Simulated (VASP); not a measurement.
Wanted: the native input for a VASP 6.6.1 run.

```yaml
Task: single point
Functional: PBE
Potentials_or_basis: VASP PAW PBE potentials, release 64 (La, O)
Cutoff: 600 eV
k_mesh: 6 × 6 × 6
Occupations: gaussian, width 0.2 eV
Spin: no spin polarisation
Dipole_correction: no
Further_INCAR_settings: ALGO = Normal; EDIFF = 1e-06; NBANDS = 21
```

The structure of La2O lies in POSCAR:

```
La2O
1.0
    1.8855598594      1.0886284924      6.2780866539
   -1.8855598594      1.0886284924      6.2780866539
    0.0000000000     -2.1772569848      6.2780866539
La O
2 1
Direct
    0.2606250844      0.2606250844      0.2606250844
    0.7393749156      0.7393749156      0.7393749156
    0.0000000000      0.0000000000      0.0000000000
```

The cell was generated, and may not be a known phase.

One way to write it, as run:

INCAR

```
ALGO = Normal ; EDIFF = 1E-6
ENCUT = 600 ; GGA = PE
GGA_COMPAT = False ; ISIF = 2
ISMEAR = 0 ; LASPH = True
LCHARG = False ; LMAXMIX = 6
LREAL = False ; LWAVE = False
NBANDS = 21 ; NELM = 200
PREC = Accurate ; SIGMA = 0.2
```

KPOINTS

```
k-points
0
Gamma
  6 6 6
```

Potentials or basis: VASP PAW PBE potentials, release 64 (La, O).

Run with:

```console
$ cat potpaw_PBE.64/La/POTCAR potpaw_PBE.64/O/POTCAR > POTCAR
$ mpirun -np 1 vasp_std > vasp.out
```

It gave:

- Pressure: 0.4 GPa
- Band gap on the k mesh: zero (bands 14 and 15 overlap by 0.25 eV)

Caveat: spin-orbit coupling is left out, which moves the levels of the heavy elements.

Run time: 4.1 min on 1 thread of Intel Xeon 8481C, with other jobs on the host, peak memory 0.43 GiB.
